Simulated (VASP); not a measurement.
# Se (Fd-3m) in VASP: further runs

Runs on Se. Level: r2SCAN. Tasks: single point.

Program: VASP 6.6.1. These are calculated values, not measurements. Logs are shortened: lines on timing, memory, paths and dates and some standing lists are left out, and cuts for length are marked.

### Step 1. The cell of the first run

It takes space group Fd-3m (No. 227, cubic). Conventional cell: a = 6.373 Å, b = 6.373 Å, c = 6.373 Å, α = 90.00°, β = 90.00°, γ = 90.00°. Within 3.6 Å of Se (site symmetry -43m) lie 4 Se at 2.76 Å.

This isn't the form of Se at room conditions, which is trigonal, of chains.

### Step 2. Single point, r2SCAN (32.35 Å³/atom)

Input file POSCAR:

```
Se
1.0
    0.0000000000      3.1864405249      3.1864405249
    3.1864405249      0.0000000000      3.1864405249
    3.1864405249      3.1864405249      0.0000000000
Se
2
Direct
    0.1250000000      0.1250000000      0.1250000000
    0.8750000000      0.8750000000      0.8750000000
```

Input file INCAR.step1:

```
SYSTEM = Se
  ALGO = Normal
  EDIFF = 1E-4
  ENCUT = 520
  GGA = PE
  ISMEAR = -1
  LASPH = .TRUE.
  LCHARG = .FALSE.
  LREAL = .FALSE.
  LWAVE = .TRUE.
  NBANDS = 13
  NELM = 60
  PREC = Accurate
  SIGMA = 0.1
```

Input file INCAR.step2:

```
SYSTEM = Se
  ALGO = Normal
  EDIFF = 1E-6
  ENCUT = 520
  ISIF = 2
  ISMEAR = -1
  ISTART = 1
  LASPH = .TRUE.
  LCHARG = .TRUE.
  LELF = .TRUE.
  LMIXTAU = .TRUE.
  LREAL = .FALSE.
  LVHAR = .TRUE.
  LWAVE = .FALSE.
  METAGGA = R2SCAN
  NBANDS = 13
  NELM = 60
  PREC = Accurate
  SIGMA = 0.1
```

Input file KPOINTS:

```
k-points
0
G
  10 10 10
  0 0 0
```

Potentials or basis: VASP PAW PBE potentials, release 64 (Se).

On the command line:

```console
$ cat potpaw_PBE.64/Se/POTCAR > POTCAR
$ cp INCAR.step1 INCAR
$ mpirun -np 1 vasp_std > vasp.out
$ cp INCAR.step2 INCAR
$ mpirun -np 1 vasp_std > vasp.out
```

OUTCAR:

```text
SYSTEM = Se
   EDIFF = 1E-6
   ENCUT = 520
   ISIF = 2
   ISMEAR = -1
   ISTART = 1
   LASPH = .TRUE.
   LREAL = .FALSE.
   METAGGA = R2SCAN
   NELM = 60
   PREC = Accurate

 ion  position               nearest neighbor table
   1  0.125  0.125  0.125-   2 2.76   2 2.76   2 2.76   2 2.76
   2  0.875  0.875  0.875-   1 2.76   1 2.76   1 2.76   1 2.76

  LATTYP: Found a face centered cubic cell.
 ALAT       =     6.3728810498

  Lattice vectors:

 A1 = (   0.0000000000,   3.1864405249,   3.1864405249)
 A2 = (   3.1864405249,   0.0000000000,   3.1864405249)
 A3 = (   3.1864405249,   3.1864405249,   0.0000000000)

Analysis of symmetry for initial positions (statically):
=====================================================================
 Subroutine PRICEL returns:
 Original cell was already a primitive cell.

 Routine SETGRP: Setting up the symmetry group for a
 face centered cubic supercell.

 Subroutine GETGRP returns: Found 48 space group operations
 (whereof 12 operations were pure point group operations)
 out of a pool of 48 trial point group operations.

The static configuration has the point symmetry D_3d.
 The point group associated with its full space group is O_h .

Analysis of symmetry for dynamics (positions and initial velocities):
=====================================================================
 Subroutine PRICEL returns:
 Original cell was already a primitive cell.

 Routine SETGRP: Setting up the symmetry group for a
 face centered cubic supercell.

 Subroutine GETGRP returns: Found 48 space group operations
 (whereof 12 operations were pure point group operations)
 out of a pool of 48 trial point group operations.

The dynamic configuration has the point symmetry D_3d.
 The point group associated with its full space group is O_h .

 Subroutine INISYM returns: Found 48 space group operations
 (whereof 12 operations are pure point group operations),
 and found     1 'primitive' translations

----------------------------------------------------------------------------------------

                                     Primitive cell

  volume of cell :      64.7064

  direct lattice vectors                    reciprocal lattice vectors
     0.000000000  3.186440525  3.186440525    -0.156914901  0.156914901  0.156914901
     3.186440525  0.000000000  3.186440525     0.156914901 -0.156914901  0.156914901
     3.186440525  3.186440525  0.000000000     0.156914901  0.156914901 -0.156914901

  length of vectors
     4.506307406  4.506307406  4.506307406     0.271784581  0.271784581  0.271784581

  position of ions in fractional coordinates (direct lattice)
     0.125000000  0.125000000  0.125000000
     0.875000000  0.875000000  0.875000000

  ion indices of the primitive-cell ions
   primitive index   ion index
                 1           1
                 2           2

----------------------------------------------------------------------------------------

 KPOINTS: k-points

Automatic generation of k-mesh.
 Grid dimensions read from file:
 generate k-points for:   10   10   10

 Generating k-lattice:

  Cartesian coordinates                     Fractional coordinates (reciprocal lattice)
    -0.015691490  0.015691490  0.015691490     0.100000000  0.000000000  0.000000000
     0.015691490 -0.015691490  0.015691490     0.000000000  0.100000000  0.000000000
     0.015691490  0.015691490 -0.015691490     0.000000000  0.000000000  0.100000000

  Length of vectors
     0.027178458  0.027178458  0.027178458

  Shift w.r.t. Gamma in fractional coordinates (k-lattice)
     0.000000000  0.000000000  0.000000000

 Subroutine IBZKPT returns following result:
 ===========================================

 Found     47 irreducible k-points:

 Following reciprocal coordinates:
            Coordinates               Weight
  0.000000  0.000000  0.000000      1.000000
  0.100000  0.000000  0.000000      8.000000
  0.200000  0.000000  0.000000      8.000000
  0.300000  0.000000  0.000000      8.000000
  0.400000  0.000000  0.000000      8.000000
  0.500000  0.000000  0.000000      4.000000
[... 16 lines left out ...]
  0.300000  0.300000  0.000000      6.000000
  0.400000  0.300000  0.000000     24.000000
 [... further k-points ...]
   k-points           NKPTS =     47   k-points in BZ     NKDIM =     47   number of bands    NBANDS=     13
   number of dos      NEDOS =    301   number of ions     NIONS =      2
   total plane-waves  NPLWV =  46656
   dimension x,y,z NGX =    36 NGY =   36 NGZ =   36
   dimension x,y,z NGXF=    72 NGYF=   72 NGZF=   72
   ions per type =               2
   NGX,Y,Z   is equivalent  to a cutoff of  13.28, 13.28, 13.28 a.u.
   NGXF,Y,Z  is equivalent  to a cutoff of  26.56, 26.56, 26.56 a.u.
 SYSTEM =  Se
   PREC   = accura    normal or accurate (medium, high low for compatibility)
   ISTART =      1    job   : 0-new  1-cont  2-samecut
   ICHARG =      0    charge: 1-file 2-atom 10-const
   ISPIN  =      1    spin polarized calculation?
   LNONCOLLINEAR =      F non collinear calculations
   LSORBIT =      F    spin-orbit coupling
   LASPH  =      T    aspherical Exc in radial PAW
   ENCUT  =  520.0 eV  38.22 Ry    6.18 a.u.   8.38  8.38  8.38*2*pi/ulx,y,z
   NELM   =     60;   NELMIN=  2; NELMDL=  0     # of ELM steps
   EDIFF  = 0.1E-05   stopping-criterion for ELM
   LREAL  =      F    real-space projection
   EDIFFG = 0.1E-04   stopping-criterion for IOM
   NSW    =      0    number of steps for IOM
   IBRION =     -1    ionic relax: 0-MD 1-quasi-New 2-CG
   NFREE  =      0    steps in history (QN), initial steepest desc. (CG)
   ISIF   =      2    stress and relaxation
   ISYM   =      2    0-nonsym 1-usesym 2-fastsym
   POTIM  = 0.5000    time-step for ionic-motion
   TEBEG  =    0.0;   TEEND  =   0.0 temperature during run
   PSTRESS=    0.0 pullay stress
   NELECT =      12.0000    total number of electrons
   NUPDOWN=      -1.0000    fix difference up-down
   EMIN   =  10.00;   EMAX   =-10.00  energy-range for DOS
   EFERMI =   0.00;   METHOD = LEGACY
   ISMEAR =    -1;   SIGMA  =   0.10  broadening in eV -4-tet -1-fermi 0-gaus
   EFERMI_NEDOS =   21; number of points for ismear=-14 and -15
   IALGO  =     38    algorithm
   IMIX   =      4    mixing-type and parameters
     AMIX     =   0.40;   BMIX     =  1.00
     AMIX_MAG =   1.60;   BMIX_MAG =  1.00
  volume/ion in A,a.u.               =      32.35       218.33
  Fermi-wavevector in a.u.,A,eV,Ry     =   0.933583  1.764215 11.858519  0.871577
  Thomas-Fermi vector in A             =   2.060299
   LORBIT       =      0    0 simple, 1 ext, 2 COOP (PROOUT), +10 PAW based schemes
   METAGGA = R2SCAN    functional components
   LHFCALC =     F    Hartree Fock is set to
   AEXX    =    0.0000 exact exchange contribution
   IVDW    =     0    specifies the selected vdW correction
   LEPSILON=     F    determine dielectric tensor
   LRPA    =     F    only Hartree local field effects (RPA)
 non-spin polarized calculation
  energy-cutoff  :      520.00
  volume of cell :       64.71
 maximum number of plane-waves:      1807
 NGX is ok and might be reduce to    36

 number of electron      11.9999998 magnetization

 Free energy of the ion-electron system (eV)
  ---------------------------------------------------
  ext. energy  EPLUGINS =         0.00000000
  ---------------------------------------------------
  free energy    TOTEN  =       -27.29934220 eV

  energy without entropy =      -27.24431412  energy(sigma->0) =      -27.27182816

 E-fermi :   1.6282     XC(G=0):  -8.5460

 val. band max:        1.6263473911   @ k =  -0.4000   0.2000   0.1000
 cond. band min:       1.6504692810   @ k =   0.3000   0.0000   0.0000
 fundamental gap:      0.0241218899
 Fermi energy:         1.6282074923

 k-point     1 :       0.0000    0.0000    0.0000
  band No.  band energies     occupation
      1     -14.1731      2.00000
      2      -9.0083      2.00000
      3      -1.8925      2.00000
      4      -1.8925      2.00000
      5      -1.8925      2.00000
      6       0.8686      1.99900
      7       0.8686      1.99900
      8       0.8686      1.99900
      9       6.3734      0.00000
     10       9.8350      0.00000
     11       9.8350      0.00000
     12      11.6841      0.00000
     13      11.6842      0.00000

 k-point     2 :       0.1000    0.0000    0.0000
  band No.  band energies     occupation
      1     -14.1065      2.00000
      2      -9.1732      2.00000
      3      -1.9834      2.00000
      4      -1.9833      2.00000
      5      -1.9307      2.00000
      6       0.9991      1.99630
      7       1.0041      1.99611
      8       1.0041      1.99611
      9       6.6878      0.00000
     10       9.5378      0.00000
     11       9.5378      0.00000
     12      11.3542      0.00000
     13      12.3095      0.00000

 k-point     3 :       0.2000    0.0000    0.0000
  band No.  band energies     occupation
      1     -13.9150      2.00000
      2      -9.6061      2.00000
      3      -2.1886      2.00000
      4      -2.1886      2.00000
      5      -2.0717      2.00000
      6       1.3200      1.91231
      7       1.3200      1.91230
      8       1.4465      1.72041
      9       7.4192      0.00000
     10       9.2177      0.00000
     11       9.2177      0.00000
     12      10.9123      0.00000
     13      13.5674      0.00000
[... 305 lines left out ...]
 k-point    23 :       0.3000    0.3000    0.0000
  band No.  band energies     occupation
      1     -13.3912      2.00000
      2     -10.5453      2.00000
      3      -2.9890      2.00000
      4      -2.9890      2.00000
      5      -0.7297      2.00000
      6       0.0202      2.00000
      7       2.7965      0.00002
      8       2.7965      0.00002
      9       7.2904      0.00000
     10       8.9808      0.00000
     11      11.1336      0.00000
     12      13.3506      0.00000
     13      13.3506      0.00000

 k-point    24 :       0.4000    0.3000    0.0000
  band No.  band energies     occupation
      1     -13.0973      2.00000
      2     -10.9797      2.00000
      3      -3.2483      2.00000
      4      -3.1187      2.00000
      5      -0.5776      2.00000
      6       0.1118      2.00000
      7       3.1039      0.00000
      8       3.1457      0.00000
      9       7.4136      0.00000
     10       9.0333      0.00000
     11      11.4275      0.00000
     12      12.6533      0.00000
     13      12.7843      0.00000

 [... further k-points ...]

------------------------ aborting loop because EDIFF is reached ----------------------------------------

  FORCE on cell =-STRESS in cart. coord.  units (eV):
  Direction    XX          YY          ZZ          XY          YZ          ZX
  --------------------------------------------------------------------------------------
  -------------------------------------------------------------------------------------
  Total       -0.6464123     -0.6464123     -0.6464123     -0.0000000     -0.0000000     -0.0000000
  in kB      -16.0056280    -16.0056280    -16.0056280     -0.0000000     -0.0000000     -0.0000000
  external PRESSURE =     -16.0056280 kB  Pullay stress =       0.0000000 kB

 VOLUME and BASIS-vectors are now :
 -----------------------------------------------------------------------------
  energy-cutoff  :      520.00
  volume of cell :       64.71
      direct lattice vectors                 reciprocal lattice vectors
     0.000000000  3.186440525  3.186440525    -0.156914901  0.156914901  0.156914901
     3.186440525  0.000000000  3.186440525     0.156914901 -0.156914901  0.156914901
     3.186440525  3.186440525  0.000000000     0.156914901  0.156914901 -0.156914901

 POSITION                                       TOTAL-FORCE (eV/Angst)
 -----------------------------------------------------------------------------------
      0.79661      0.79661      0.79661        -0.000000     -0.000000     -0.000000
      5.57627      5.57627      5.57627         0.000000      0.000000      0.000000
 -----------------------------------------------------------------------------------
    total drift:                               -0.000000      0.000000      0.000000

  FREE ENERGIE OF THE ION-ELECTRON SYSTEM (eV)
  ---------------------------------------------------
  free  energy   TOTEN  =       -27.2993422016 eV

  energy  without entropy=      -27.2443141155  energy(sigma->0) =      -27.27182816
```

Run time: 46 s. Hardware: 1 thread of Intel Xeon 6975P-C (Granite Rapids), shared host; peak memory 0.22 GiB.

What came out:

- Free energy: -27.2993 eV
- Pressure: -1.6 GPa
- Band gap on the k mesh: zero (bands 6 and 7 overlap by 1.09 eV)

Caveat: the PAW data sets were made with another functional, which shifts forces and pressure a little.

### Step 3. Single point, r2SCAN (33.60 Å³/atom)

This run uses another cell than the first one, of 33.60 Å³/atom.

Input file POSCAR:

```
Se
1.0
    0.0000000000      3.2267794974      3.2267794974
    3.2267794974      0.0000000000      3.2267794974
    3.2267794974      3.2267794974      0.0000000000
Se
2
Direct
    0.1250000000      0.1250000000      0.1250000000
    0.8750000000      0.8750000000      0.8750000000
```

Input file INCAR.step1:

```
PREC = Accurate ; ENCUT = 520
ISMEAR = -1 ; SIGMA = 0.1
LREAL = False ; LASPH = True
NELM = 60 ; NBANDS = 13
GGA = PE ; ALGO = Normal
EDIFF = 1E-4 ; LWAVE = True
LCHARG = False
```

Input file INCAR.step2:

```
PREC = Accurate ; ENCUT = 520
EDIFF = 1E-6 ; ISMEAR = -1
SIGMA = 0.1 ; LREAL = False
LASPH = True ; NELM = 60
ALGO = Normal ; ISIF = 2
LWAVE = False ; LCHARG = False
METAGGA = R2SCAN ; LMIXTAU = True
NBANDS = 13 ; ISTART = 1
```

Input file KPOINTS:

```
regular mesh
0
Gamma
  10 10 10
```

Potentials or basis: VASP PAW PBE potentials, release 64 (Se).

On the command line:

```console
$ cat potpaw_PBE.64/Se/POTCAR > POTCAR
$ cp INCAR.step1 INCAR
$ mpirun -np 1 vasp_std > vasp.out
$ cp INCAR.step2 INCAR
$ mpirun -np 1 vasp_std > vasp.out
```

OUTCAR:

```text
PREC = Accurate
   ENCUT = 520
   EDIFF = 1E-6
   ISMEAR = -1
   LREAL = False
   LASPH = True
   NELM = 60
   ISIF = 2
   METAGGA = R2SCAN
   ISTART = 1

 ion  position               nearest neighbor table
   1  0.125  0.125  0.125-
   2  0.875  0.875  0.875-

  LATTYP: Found a face centered cubic cell.
 ALAT       =     6.4535589948

  Lattice vectors:

 A1 = (   0.0000000000,   3.2267794974,   3.2267794974)
 A2 = (   3.2267794974,   0.0000000000,   3.2267794974)
 A3 = (   3.2267794974,   3.2267794974,   0.0000000000)

Analysis of symmetry for initial positions (statically):
=====================================================================
 Subroutine PRICEL returns:
 Original cell was already a primitive cell.

 Routine SETGRP: Setting up the symmetry group for a
 face centered cubic supercell.

 Subroutine GETGRP returns: Found 48 space group operations
 (whereof 12 operations were pure point group operations)
 out of a pool of 48 trial point group operations.

The static configuration has the point symmetry D_3d.
[... 174 lines left out ...]
      3      -2.0776      2.00000
      4      -2.0776      2.00000
      5      -2.0776      2.00000
      6       0.6001      1.99821
      7       0.6001      1.99821
      8       0.6001      1.99821
      9       6.0532      0.00000
     10       9.5643      0.00000
     11       9.5643      0.00000
     12      11.3442      0.00000
     13      11.3442      0.00000
[... 354 lines left out ...]
  band No.  band energies     occupation
      1     -13.2278      2.00000
      2     -11.2394      2.00000
      3      -3.3667      2.00000
      4      -3.2445      2.00000
      5      -0.8565      2.00000
      6      -0.1445      2.00000
      7       2.7022      0.00000
      8       2.7453      0.00000
      9       7.1526      0.00000
     10       8.6356      0.00000
     11      11.0996      0.00000
     12      12.2830      0.00000
     13      12.3372      0.00000

 [... further k-points ...]

------------------------ aborting loop because EDIFF is reached ----------------------------------------

  FORCE on cell =-STRESS in cart. coord.  units (eV):
  Direction    XX          YY          ZZ          XY          YZ          ZX
  --------------------------------------------------------------------------------------
  -------------------------------------------------------------------------------------
  Total       -1.1823432     -1.1823432     -1.1823432     -0.0000000     -0.0000000      0.0000000
  in kB      -28.1913772    -28.1913772    -28.1913772     -0.0000000     -0.0000000      0.0000000
  external PRESSURE =     -28.1913772 kB  Pullay stress =       0.0000000 kB

 VOLUME and BASIS-vectors are now :
 -----------------------------------------------------------------------------
  energy-cutoff  :      520.00
  volume of cell :       67.20
      direct lattice vectors                 reciprocal lattice vectors
     0.000000000  3.226779497  3.226779497    -0.154953259  0.154953259  0.154953259
     3.226779497  0.000000000  3.226779497     0.154953259 -0.154953259  0.154953259
     3.226779497  3.226779497  0.000000000     0.154953259  0.154953259 -0.154953259

 POSITION                                       TOTAL-FORCE (eV/Angst)
 -----------------------------------------------------------------------------------
      0.80669      0.80669      0.80669         0.000000      0.000000      0.000000
      5.64686      5.64686      5.64686        -0.000000     -0.000000     -0.000000
 -----------------------------------------------------------------------------------
    total drift:                               -0.000000      0.000000      0.000000

  FREE ENERGIE OF THE ION-ELECTRON SYSTEM (eV)
  ---------------------------------------------------
  free  energy   TOTEN  =       -27.2649728576 eV

  energy  without entropy=      -27.2091940886  energy(sigma->0) =      -27.23708347
```

OSZICAR.step1:

```text
N       E                     dE             d eps       ncg     rms          rms(c)
DAV:   1     0.495129301983E+02    0.49513E+02   -0.46200E+03  1222   0.739E+02
DAV:   2    -0.261838500642E+01   -0.52131E+02   -0.49630E+02  1687   0.121E+02
DAV:   3    -0.596921623539E+01   -0.33508E+01   -0.33158E+01  1507   0.335E+01
DAV:   4    -0.599921313921E+01   -0.29997E-01   -0.29990E-01  1487   0.374E+00
DAV:   5    -0.599943092916E+01   -0.21779E-03   -0.21779E-03  1562   0.328E-01    0.468E+00
DAV:   6    -0.599929704259E+01    0.13389E-03   -0.14893E-03  1497   0.287E-01    0.279E+00
DAV:   7    -0.599938046347E+01   -0.83421E-04   -0.35174E-03  1477   0.432E-01    0.568E-02
DAV:   8    -0.599944324011E+01   -0.62777E-04   -0.10854E-04  1076   0.643E-02
   1 F= -.59994432E+01 E0= -.59708634E+01  d E =-.571597E-01
```

Wall time 52 s (1 thread of Intel Xeon 6975P-C (Granite Rapids), shared host); peak memory 0.22 GiB.

Results:

- Free energy: -27.2650 eV
- Pressure: -2.8 GPa
- Band gap on the k mesh: zero (bands 6 and 7 overlap by 1.04 eV)

Levels at points of the mesh, in eV from the Fermi level:
```tsv
k point	band 3	band 4	band 5	band 6	band 7	band 8	band 9	band 10
(0.00, 0.00, 0.00)	-3.38	-3.38	-3.38	-0.70	-0.70	-0.70	4.75	8.26
(0.50, 0.00, 0.00)	-4.05	-4.05	-4.01	0.33	0.33	1.51	7.15	7.30
(0.50, 0.50, 0.00)	-4.78	-4.78	-1.86	-1.86	2.02	2.02	6.54	6.54
```

Caveat: the PAW data sets were made with another functional, which shifts forces and pressure a little.

The gap in the log of VASP goes by the Fermi energy; the results here count the filled bands.